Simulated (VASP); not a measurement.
# Si2Mo in VASP: single point with PBE

Aim: the single point of Si2Mo with PBE.

Everything below comes from runs of VASP 6.6.1. Logs are shortened: lines on timing, memory, paths and dates and some standing lists are left out, and cuts for length are marked.

## (1) The cell of the first run

The cell holds a slab with vacuum, 15 atoms: a = 4.510 Å, b = 4.510 Å, c = 23.023 Å, α = 90.00°, β = 90.00°, γ = 60.02°.

## (2) Single point, PBE

Input file INCAR:

```
PREC     = Accurate       # precision mode
ENCUT    = 400            # plane-wave cutoff, eV
EDIFF    = 1E-6           # SCF threshold, eV
ISMEAR   = 1              # smearing method
SIGMA    = 0.1            # smearing width, eV
LREAL    = F              # projectors in reciprocal space
LASPH    = T              # aspherical terms in the spheres
NELM     = 120            # most SCF steps
ALGO     = Normal         # electronic algorithm
ISIF     = 2              # what is computed and relaxed
LWAVE    = F              # write WAVECAR
LCHARG   = F              # write CHGCAR
LDIPOL   = T            
IDIPOL   = 3            
DIPOL    = 0.5 0.5 0.500
GGA      = PE             # functional
NBANDS   = 68             # bands
GGA_COMPAT= F            
NELMDL   = -8
```

Input file KPOINTS:

```
regular mesh
0
Gamma
  10 10 1
```

Input file POSCAR:

```
Si2Mo
1.0
    4.5096646065     -0.0000000038      0.0000000000
    2.2531554000      3.9064517925      0.0000000000
    0.0000000000      0.0000000000     23.0227000000
Mo Si
5 10
Direct
    0.0000000000      0.0000000000      0.3058945512
    0.5000000000      0.5000000000      0.4019241378
    1.0000000000      0.0000000000      0.4999995617
    0.5000000000      0.5000000000      0.5980749885
    1.0000000000      0.0000000000      0.6941045746
    0.6632710525      0.6632710525      0.3021429623
    0.3367289475      0.3367289475      0.3021429623
    0.1647438107      0.1647438107      0.4002334329
    0.8352561893      0.8352561893      0.4002334329
    0.6663707321      0.6663707321      0.4999995706
    0.3336292679      0.3336292679      0.4999995706
    0.1647438008      0.1647438008      0.5997656998
    0.8352561992      0.8352561992      0.5997656998
    0.6632710472      0.6632710472      0.6978561698
    0.3367289528      0.3367289528      0.6978561698
```

Potentials or basis: VASP PAW PBE potentials, release 64 (Mo_sv, Si).

Started as:

```bash
$ cat potpaw_PBE.64/Mo_sv/POTCAR potpaw_PBE.64/Si/POTCAR > POTCAR
$ mpirun -np 1 vasp_std > vasp.out
```

OUTCAR:

```text
PREC = Accurate
   ENCUT = 400
   EDIFF = 1E-6
   ISMEAR = 1
   LREAL = F
   LASPH = T
   NELM = 120
   ISIF = 2
   GGA = PE
   NELMDL = -8

 ion  position               nearest neighbor table
   1  0.000  0.000  0.306-   8 2.52   9 2.52   6 2.59   7 2.59   7 2.59   6 2.59   6 2.63   7 2.63
                             2 3.16   2 3.16
   2  0.500  0.500  0.402-   8 2.60   9 2.60   9 2.60   8 2.60  10 2.61  11 2.61   8 2.62   9 2.62
                             6 2.63   7 2.63   1 3.16   1 3.16   3 3.19   3 3.19
   3  0.000  0.000  0.500-  10 2.60  11 2.60  11 2.60  10 2.60  10 2.61  11 2.61   8 2.63   9 2.63
                            12 2.63  13 2.63   2 3.19   2 3.19   4 3.19   4 3.19
   4  0.500  0.500  0.598-  12 2.60  13 2.60  13 2.60  12 2.60  10 2.61  11 2.61  12 2.62  13 2.62
                            14 2.63  15 2.63   5 3.16   5 3.16   3 3.19   3 3.19
   5  0.000  0.000  0.694-  12 2.52  13 2.52  14 2.59  15 2.59  15 2.59  14 2.59  14 2.63  15 2.63
                             4 3.16   4 3.16
   6  0.663  0.663  0.302-   7 2.55   1 2.59   1 2.59   2 2.63   9 2.63   7 2.63   7 2.63   1 2.63
[... 4 lines left out ...]
                             3 2.63  11 2.65
   9  0.835  0.835  0.400-   1 2.52   8 2.57   2 2.60   2 2.60   2 2.62   8 2.62   8 2.62   6 2.63
                             3 2.63  10 2.65
  10  0.666  0.666  0.500-  11 2.60   3 2.60   3 2.60   4 2.61   2 2.61   3 2.61  11 2.61  11 2.61
                            13 2.65   9 2.65
  11  0.334  0.334  0.500-  10 2.60   3 2.60   3 2.60   4 2.61   2 2.61   3 2.61  10 2.61  10 2.61
                            12 2.65   8 2.65
  12  0.165  0.165  0.600-   5 2.52  13 2.57   4 2.60   4 2.60   4 2.62  13 2.62  13 2.62  15 2.63
                             3 2.63  11 2.65
  13  0.835  0.835  0.600-   5 2.52  12 2.57   4 2.60   4 2.60   4 2.62  12 2.62  12 2.62  14 2.63
                             3 2.63  10 2.65
  14  0.663  0.663  0.698-  15 2.55   5 2.59   5 2.59   4 2.63  13 2.63  15 2.63  15 2.63   5 2.63

  15  0.337  0.337  0.698-  14 2.55   5 2.59   5 2.59   4 2.63  12 2.63  14 2.63  14 2.63   5 2.63

  LATTYP: Found a base centered orthorhombic cell.
 ALAT       =     4.5113412014
 B/A-ratio  =     1.7311924885
 C/A-ratio  =     5.1032938924

  Lattice vectors:

 A1 = (  -2.2531554000,  -3.9064517925,   0.0000000000)
 A2 = (   4.5096646065,  -0.0000000038,   0.0000000000)
 A3 = (   0.0000000000,   0.0000000000,  23.0227000000)

Analysis of symmetry for initial positions (statically):
=====================================================================
 Subroutine PRICEL returns:
 Original cell was already a primitive cell.

 Routine SETGRP: Setting up the symmetry group for a
 base centered orthorhombic supercell.

 Subroutine GETGRP returns: Found  8 space group operations
 (whereof  8 operations were pure point group operations)
 out of a pool of  8 trial point group operations.

The static configuration has the point symmetry D_2h.

Analysis of symmetry for dynamics (positions and initial velocities):
=====================================================================
 Subroutine PRICEL returns:
 Original cell was already a primitive cell.

 Routine SETGRP: Setting up the symmetry group for a
 base centered orthorhombic supercell.

 Subroutine GETGRP returns: Found  8 space group operations
 (whereof  8 operations were pure point group operations)
 out of a pool of  8 trial point group operations.

The dynamic configuration has the point symmetry D_2h.

 Subroutine INISYM returns: Found  8 space group operations
 (whereof  8 operations are pure point group operations),
 and found     1 'primitive' translations

----------------------------------------------------------------------------------------

                                     Primitive cell

  volume of cell :     405.5860

  direct lattice vectors                    reciprocal lattice vectors
     4.509664607 -0.000000004  0.000000000     0.221745980 -0.127898200  0.000000000
     2.253155400  3.906451792  0.000000000     0.000000000  0.255986776  0.000000000
     0.000000000  0.000000000 23.022700000     0.000000000  0.000000000  0.043435392

  length of vectors
     4.509664607  4.509664607 23.022700000     0.255986776  0.255986776  0.043435392

  position of ions in fractional coordinates (direct lattice)
     0.000000000  0.000000000  0.305894551
     0.500000000  0.500000000  0.401924138
     0.000000000  0.000000000  0.499999562
     0.500000000  0.500000000  0.598074989
     0.000000000  0.000000000  0.694104575
     0.663271053  0.663271053  0.302142962
     0.336728947  0.336728947  0.302142962
     0.164743811  0.164743811  0.400233433
     0.835256189  0.835256189  0.400233433
     0.666370732  0.666370732  0.499999571
     0.333629268  0.333629268  0.499999571
     0.164743801  0.164743801  0.599765700
[... 25 lines left out ...]

Automatic generation of k-mesh.
 Grid dimensions read from file:
 generate k-points for:   10   10    1

 Generating k-lattice:

  Cartesian coordinates                     Fractional coordinates (reciprocal lattice)
     0.022174598 -0.012789820  0.000000000     0.100000000  0.000000000  0.000000000
     0.000000000  0.025598678  0.000000000     0.000000000  0.100000000  0.000000000
     0.000000000  0.000000000  0.043435392     0.000000000  0.000000000  1.000000000

  Length of vectors
     0.025598678  0.025598678  0.043435392

  Shift w.r.t. Gamma in fractional coordinates (k-lattice)
     0.000000000  0.000000000  0.000000000

 Subroutine IBZKPT returns following result:
 ===========================================

 Found     31 irreducible k-points:

 Following reciprocal coordinates:
            Coordinates               Weight
  0.000000  0.000000  0.000000      1.000000
  0.100000 -0.000000  0.000000      4.000000
  0.200000 -0.000000  0.000000      4.000000
  0.300000  0.000000  0.000000      4.000000
  0.400000  0.000000  0.000000      4.000000
  0.500000  0.000000  0.000000      2.000000
[... 16 lines left out ...]
  0.300000  0.300000  0.000000      2.000000
  0.400000  0.300000  0.000000      4.000000
 [... further k-points ...]
   k-points           NKPTS =     31   k-points in BZ     NKDIM =     31   number of bands    NBANDS=     68
   number of dos      NEDOS =    301   number of ions     NIONS =     15
   total plane-waves  NPLWV = 135000
   dimension x,y,z NGX =    30 NGY =   30 NGZ =  150
   dimension x,y,z NGXF=    60 NGYF=   60 NGZF=  300
   ions per type =               5  10
   NGX,Y,Z   is equivalent  to a cutoff of  11.06, 11.06, 10.83 a.u.
   NGXF,Y,Z  is equivalent  to a cutoff of  22.12, 22.12, 21.66 a.u.
 SYSTEM =  unknown system
   PREC   = accura    normal or accurate (medium, high low for compatibility)
   ISTART =      0    job   : 0-new  1-cont  2-samecut
   ICHARG =      2    charge: 1-file 2-atom 10-const
   ISPIN  =      1    spin polarized calculation?
   LNONCOLLINEAR =      F non collinear calculations
   LSORBIT =      F    spin-orbit coupling
   LASPH  =      T    aspherical Exc in radial PAW
   ENCUT  =  400.0 eV  29.40 Ry    5.42 a.u.   7.35  7.35 37.54*2*pi/ulx,y,z
   NELM   =    120;   NELMIN=  2; NELMDL= -8     # of ELM steps
   EDIFF  = 0.1E-05   stopping-criterion for ELM
   LREAL  =      F    real-space projection
   EDIFFG = 0.1E-04   stopping-criterion for IOM
   NSW    =      0    number of steps for IOM
   IBRION =     -1    ionic relax: 0-MD 1-quasi-New 2-CG
   NFREE  =      0    steps in history (QN), initial steepest desc. (CG)
   ISIF   =      2    stress and relaxation
   ISYM   =      2    0-nonsym 1-usesym 2-fastsym
   POTIM  = 0.5000    time-step for ionic-motion
   TEBEG  =    0.0;   TEEND  =   0.0 temperature during run
   PSTRESS=    0.0 pullay stress
   NELECT =     110.0000    total number of electrons
   NUPDOWN=      -1.0000    fix difference up-down
   EMIN   =  10.00;   EMAX   =-10.00  energy-range for DOS
   EFERMI =   0.00;   METHOD = LEGACY
   ISMEAR =     1;   SIGMA  =   0.10  broadening in eV -4-tet -1-fermi 0-gaus
   EFERMI_NEDOS =   21; number of points for ismear=-14 and -15
   IALGO  =     38    algorithm
   IMIX   =      4    mixing-type and parameters
     AMIX     =   0.40;   BMIX     =  1.00
     AMIX_MAG =   1.60;   BMIX_MAG =  1.00
  volume/ion in A,a.u.               =      27.04       182.47
  Fermi-wavevector in a.u.,A,eV,Ry     =   1.059688  2.002520 15.278512  1.122939
  Thomas-Fermi vector in A             =   2.195042
   LORBIT       =      0    0 simple, 1 ext, 2 COOP (PROOUT), +10 PAW based schemes
   GGA     = PE    functional components
   LHFCALC =     F    Hartree Fock is set to
   AEXX    =    0.0000 exact exchange contribution
   IVDW    =     0    specifies the selected vdW correction
   LEPSILON=     F    determine dielectric tensor
   LRPA    =     F    only Hartree local field effects (RPA)
 non-spin polarized calculation
 Methfessel and Paxton  Order N= 1 SIGMA  =   0.10
  energy-cutoff  :      400.00
  volume of cell :      405.59
 maximum number of plane-waves:      7461
 NGX is ok and might be reduce to    30
   NGX = 15   NGY = 15   NGZ = 75

 number of electron     109.9999983 magnetization

 dipolmoment           0.000000      0.000000      0.000996 electrons x Angstroem

 Free energy of the ion-electron system (eV)
  ---------------------------------------------------
  ext. energy  EPLUGINS =         0.00000000
  ---------------------------------------------------
  free energy    TOTEN  =      -111.49712953 eV

  energy without entropy =     -111.49803327  energy(sigma->0) =     -111.49743078

 E-fermi :   3.9447     XC(G=0):  -6.9846

 val. band max:        3.9084481755   @ k =   0.2000  -0.0000   0.0000
 cond. band min:       3.9569905780   @ k =  -0.2000   0.1000   0.0000
 fundamental gap:      0.0485424026
 Fermi energy:         3.9446968999

 k-point     1 :       0.0000    0.0000    0.0000
  band No.  band energies     occupation
      1     -56.5722      2.00000
      2     -56.5616      2.00000
      3     -56.5444      2.00000
      4     -56.4026      2.00000
      5     -56.3945      2.00000
      6     -30.8673      2.00000
[... 1669 lines left out ...]
     66       6.2965      0.00000
     67       6.3664      0.00000

 [... further k-points ...]

 [bands above 67 left out]

------------------------ aborting loop because EDIFF is reached ----------------------------------------

 vacuum level on the upper side and lower side of the slab       (xc-potential included)        -0.159        -0.169

  FORCE on cell =-STRESS in cart. coord.  units (eV):
  Direction    XX          YY          ZZ          XY          YZ          ZX
  --------------------------------------------------------------------------------------
  -------------------------------------------------------------------------------------
  Total        1.1256498     -0.6723663     -0.3635856      1.5586726      0.0000000      0.0000000
  in kB        4.4466292     -2.6560335     -1.4362642      6.1571895      0.0000000      0.0000000
  external PRESSURE =       0.1181105 kB  Pullay stress =       0.0000000 kB

 VOLUME and BASIS-vectors are now :
 -----------------------------------------------------------------------------
  energy-cutoff  :      400.00
  volume of cell :      405.59
      direct lattice vectors                 reciprocal lattice vectors
     4.509664607 -0.000000004  0.000000000     0.221745980 -0.127898200  0.000000000
     2.253155400  3.906451792  0.000000000     0.000000000  0.255986776  0.000000000
     0.000000000  0.000000000 23.022700000     0.000000000  0.000000000  0.043435392

 POSITION                                       TOTAL-FORCE (eV/Angst)
 -----------------------------------------------------------------------------------
      0.00000      0.00000      7.04252        -0.000000     -0.000000     -0.022136
      3.38141      1.95323      9.25338        -0.000000     -0.000000      0.004033
      0.00000      0.00000     11.51134        -0.000000     -0.000000      0.000000
      3.38141      1.95323     13.76930        -0.000000     -0.000000     -0.004033
      0.00000      0.00000     15.98016        -0.000000     -0.000000      0.022136
      4.48558      2.59104      6.95615         0.003548      0.002050     -0.001142
      2.27724      1.31542      6.95615        -0.003548     -0.002050     -0.001142
      1.11413      0.64356      9.21445         0.002661      0.001537     -0.000639
      5.64869      3.26289      9.21445        -0.002661     -0.001537     -0.000639
      4.50655      2.60315     11.51134         0.003935      0.002273      0.000000
      2.25627      1.30331     11.51134        -0.003935     -0.002273      0.000000
      1.11413      0.64356     13.80823         0.002661      0.001537      0.000639
      5.64869      3.26289     13.80823        -0.002661     -0.001537      0.000639
      4.48558      2.59104     16.06653         0.003548      0.002050      0.001142
      2.27724      1.31542     16.06653        -0.003548     -0.002050      0.001142
 -----------------------------------------------------------------------------------
    total drift:                               -0.000000     -0.000000      0.193369

  FREE ENERGIE OF THE ION-ELECTRON SYSTEM (eV)
  ---------------------------------------------------
  free  energy   TOTEN  =      -111.4971295262 eV

  energy  without entropy=     -111.4980332731  energy(sigma->0) =     -111.49743078

 vacuum level on the upper side and lower side of the slab         7.949         7.938
```

Wall time 44 min (1 thread of Intel Xeon 8259CL, shared host); peak memory 0.61 GiB.

Results:

* Free energy: -111.4971 eV
* Largest force: 0.022 eV/Å
* Band gap on the k mesh: zero (bands 55 and 56 overlap by 0.66 eV)

Forces on the atoms (eV/Å):
```
Mo   0.000  0.000 -0.022
Mo   0.000  0.000  0.004
Mo   0.000  0.000  0.000
Mo   0.000  0.000 -0.004
Mo   0.000  0.000  0.022
Si   0.004  0.002 -0.001
Si  -0.004 -0.002 -0.001
Si   0.003  0.002 -0.001
Si  -0.003 -0.002 -0.001
Si   0.004  0.002  0.000
Si  -0.004 -0.002  0.000
Si   0.003  0.002  0.001
Si  -0.003 -0.002  0.001
Si   0.004  0.002  0.001
Si  -0.004 -0.002  0.001
```

The gap in the log of VASP goes by the Fermi energy; the results here count the filled bands.